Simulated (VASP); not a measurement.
HfSnO4:

```
Hf Sn O
1.0
     4.96023    0.00000    0.00000
     0.00000    3.35747    0.00000
     0.00000    0.00000    5.04164
Hf Sn O
1 1 4
Direct
  0.50000 0.50000 0.50000
  0.00000 0.00000 0.00000
  0.29186 0.00000 0.32104
  0.79186 0.50000 0.17896
  0.20814 0.50000 0.82104
  0.70814 0.00000 0.67896
```

| Item | Value |
| --- | --- |
| Program | VASP 6.6.1 |
| Task | relaxation of cell and atoms |
| Functional | PBE |
| Potentials or basis | VASP PAW PBE potentials, release 64 (Hf_pv, Sn_d, O) |
| Cutoff | 600 eV |
| k mesh | 4 × 6 × 4 |
| Occupations | gaussian, width 0.1 eV |
| Spin | no spin polarisation |

At the start: pressure -16.7 GPa; volume 13.99 Å³/atom.

**Question.** Where does the relaxation end?

**Answer.** Over 21 steps the energy falls by 84.2 meV/atom and the volume is 12.66 Å³/atom (-9.5 %); space group P2/m (No. 10, to 0.1 Å) before, Cmmm (No. 65, to 0.1 Å).

Step by step:
```tsv
step	energy change (eV)	largest force (eV/Å)	pressure (GPa)	volume (Å³)
1	0.0000	0.6815	-16.66	83.96
2	0.3970	2.1881	33.48	67.47
3	-0.4823	0.2661	-0.82	76.30
4	-0.4827	0.2926	-0.26	76.11
5	-0.4827	0.3135	0.15	75.95
6	-0.4898	0.0929	0.32	75.71
7	-0.4900	0.0947	0.38	75.65
8	-0.4914	0.0936	-0.35	75.93
9	-0.4916	0.0983	-0.72	76.08
10	-0.4923	0.1019	-0.69	76.08
11	-0.4942	0.1154	-0.60	76.09
12	-0.4969	0.1516	-0.42	76.11
13	-0.4975	0.2799	-0.10	76.15
14	-0.4980	0.2133	-0.21	76.14
15	-0.4997	0.1789	-0.14	76.11
16	-0.5031	0.0754	0.07	76.01
17	-0.5019	0.2299	0.45	75.83
18	-0.5039	0.0808	0.21	75.94
19	-0.5046	0.0584	-0.04	76.00
20	-0.5049	0.0534	-0.24	76.06
21	-0.5052	0.0199	0.01	75.99
```

Final structure:
```
Hf Sn O
1.0
     4.84592    0.00000   -0.01632
     0.00000    3.22253    0.00000
    -0.01679    0.00000    4.86594
Hf Sn O
1 1 4
Direct
  0.50000 0.50000 0.50000
  0.00000 0.00000 0.00000
  0.30550 0.00000 0.30728
  0.80330 0.50000 0.19384
  0.19670 0.50000 0.80616
  0.69450 0.00000 0.69272
```

The PBE cell relaxation behind this (6 atoms in its input) took 23 min of wall time on one MPI rank of Intel Xeon 8259CL. Command: `mpirun -np 1 vasp_std > vasp.out`. The host was shared, so the time is rough.
